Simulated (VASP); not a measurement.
Write the native input for VASP 6.6.1 that does the following.

| Item | Value |
| --- | --- |
| Task | relaxation of cell and atoms |
| Functional | PBEsol |
| Potentials or basis | VASP PAW PBE potentials, release 64 (Sn_d, Se) |
| Cutoff | 500 eV |
| k mesh | 14 × 14 × 14 |
| Occupations | fermi-dirac, width 0.1 eV |
| Spin | no spin polarisation |
| Target pressure | 50.1 GPa |
| Dipole correction | no |
| Further INCAR settings | ALGO = Normal; EDIFF = 1e-07; IBRION = 2; EDIFFG = -0.002; NSW = 80; ISIF = 3 |

The structure of SnSe lies in POSCAR:

```
SnSe
1.0
    3.1901482157      0.0000000000      0.0000000000
    0.0000000000      3.1901482157      0.0000000000
    0.0000000000      0.0000000000      3.1901482157
Sn Se
1 1
Direct
    0.5000000000      0.5000000000      0.5000000000
    0.0000000000      0.0000000000      0.0000000000
```

One way to write it, as run:

INCAR

```
PREC     = Accurate       # precision mode
ENCUT    = 500            # plane-wave cutoff, eV
EDIFF    = 1E-7           # SCF threshold, eV
ISMEAR   = -1             # smearing method
SIGMA    = 0.1            # smearing width, eV
LREAL    = F              # projectors in reciprocal space
LASPH    = T              # aspherical terms in the spheres
NELM     = 120            # most SCF steps
ALGO     = Normal         # electronic algorithm
ISIF     = 3              # what is computed and relaxed
LWAVE    = F              # write WAVECAR
LCHARG   = F              # write CHGCAR
GGA      = PS             # functional
IBRION   = 2              # ionic algorithm
NSW      = 80             # ionic steps
EDIFFG   = -0.002         # ionic threshold
PSTRESS  = 501.0        
GGA_COMPAT= F            
NELMIN   = 4
```

KPOINTS

```
Automatic mesh
0
Gamma
  14 14 14
```

Potentials or basis: VASP PAW PBE potentials, release 64 (Sn_d, Se).

Launch:

```sh
$ cat potpaw_PBE.64/Sn_d/POTCAR potpaw_PBE.64/Se/POTCAR > POTCAR
$ mpirun -np 1 vasp_std > vasp.out
```

Results of the run:

| Property | Result |
| --- | --- |
| Relaxed volume | 16.18 Å³/atom |
| Relaxed cell | a = 3.187 Å, b = 3.187 Å, c = 3.187 Å, α = 90.00°, β = 90.00°, γ = 90.00° |
| Space group after relaxing (to 0.1 Å) | Pm-3m (No. 221) |
| Energy change on relaxing (the run minimises the enthalpy) | +15.6 meV/atom |
| Ionic steps | 3 |
| Pressure after relaxing | 50.1 GPa |
| Band gap on the k mesh | zero (bands 10 and 11 overlap by 4.51 eV) |

Caveat: the cell is relaxed towards a set pressure, so the run minimises the enthalpy, not the energy; the PAW data sets were made with another functional, which shifts forces and pressure a little; spin-orbit coupling is left out, which moves the levels of the heavy elements.

Run time: 53 s on 1 thread of Intel(R) Xeon(R) Platinum 8259CL CPU @ 2.50GHz (Skylake/Cascade Lake) (shared host), peak memory 0.18 GiB.
